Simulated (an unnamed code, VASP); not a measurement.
**Two plane-wave programs on BN**

File POSCAR:

```
BN
1.0
    2.5821260211      0.0000000000      0.0000000000
   -1.2910630105      2.2361867300      0.0000000000
    0.0000000000      0.0000000000      4.2077449317
B N
2 2
Direct
    0.6666666667      0.3333333333      0.9997995909
    0.3333333333      0.6666666667      0.4997995909
    0.6666666667      0.3333333333      0.6252004091
    0.3333333333      0.6666666667      0.1252004091
```

The input INCAR.step1:

```
SYSTEM = BN
  PREC = Accurate
  ENCUT = 1460
  ISMEAR = 0
  SIGMA = 0.05
  LREAL = .False.
  LASPH = .True.
  NELM = 120
  NBANDS = 16
  GGA = PE
  ALGO = Normal
  EDIFF = 1E-5
  LWAVE = .True.
  LCHARG = .False.
  GGA_COMPAT = .False.
```

File INCAR.step2:

```
SYSTEM = BN
  PREC = Accurate
  ENCUT = 1460
  EDIFF = 1E-6
  ISMEAR = 0
  SIGMA = 0.05
  LREAL = .False.
  LASPH = .True.
  NELM = 120
  ALGO = Normal
  ISIF = 2
  LWAVE = .False.
  LCHARG = .True.
  METAGGA = R2SCAN
  LMIXTAU = .True.
  LELF = .True.
  LVHAR = .True.
  NBANDS = 16
  ISTART = 1
  GGA_COMPAT = .False.
```

File KPOINTS:

```
Automatic mesh
0
Gamma
  12 12 6
  0 0 0
```

Input for the unnamed code:

```yaml
crystal:
  lattice:
    - [2.5821260211, 0.0, 0.0]
    - [-1.2910630105, 2.23618673, 0.0]
    - [0.0, 0.0, 4.2077449317]
  atoms:
    - { symbol: B, position: [0.6666666667, 0.3333333333, 0.9997995909] }
    - { symbol: B, position: [0.3333333333, 0.6666666667, 0.4997995909] }
    - { symbol: "N", position: [0.6666666667, 0.3333333333, 0.6252004091] }
    - { symbol: "N", position: [0.3333333333, 0.6666666667, 0.1252004091] }
basis:
  ecutwfc: 500
kpoints:
  mp_grid: { grid: [12, 12, 6] }
hamiltonian:
  xc: r2scan
scf:
  occupations: { method: gaussian, width: 0.05 }
output:
  forces: true
  stress: true
  eigenvalues: true
  write_density: true
  write_potential: true
  elf: true
  volumetric_format: npy
```

Change from the starting cell: strain +0.0150 x Voigt [1, 1, 0, 0, 0, 0], atoms carried along.

Alike in both runs: task single point; functional r2SCAN; k mesh 12 × 12 × 6; occupations gaussian, width 0.05 eV; no spin polarisation.

```csv
,VASP,unnamed code
version,VASP 6.6.1,unnamed code
potentials or method,"VASP PAW PBE potentials, release 64 (B_h, N_h)","scalar-relativistic, plane waves, PAW"
plane-wave cutoff (eV),1460,500
valence electrons in the cell,16,16
```

```tsv
	VASP	unnamed code	unnamed code less VASP
gap on the k mesh at the Fermi level (eV)	5.82	5.84	+0.016
least direct gap on the mesh (eV)	8.73	8.74	+0.007
pressure (GPa)	-11.3	-10.9	+0.41
traceless stress, the component that is largest in VASP (GPa)	9.23	9.20	-0.032
rms of the force components (eV/Å)	0.003	0.003	+0.0007
```

VASP's potentials were made for PBE, not for r2SCAN. Atom by atom the forces differ by 0.001 eV/Å (rms over components).

Cost of the runs:

- unnamed code: 6.5 s of wall time on 1 thread of an Arm Neoverse V2, started by `dft run input.yaml --threads 1 --pin off --max-ram 2560MiB --backend cpu --events-out ev --progress --plain --runs-dir out`.

Each time is that of a single run on a shared host, so it is rough. A run may also have computed things that aren't shown. The unnamed code was a development build.
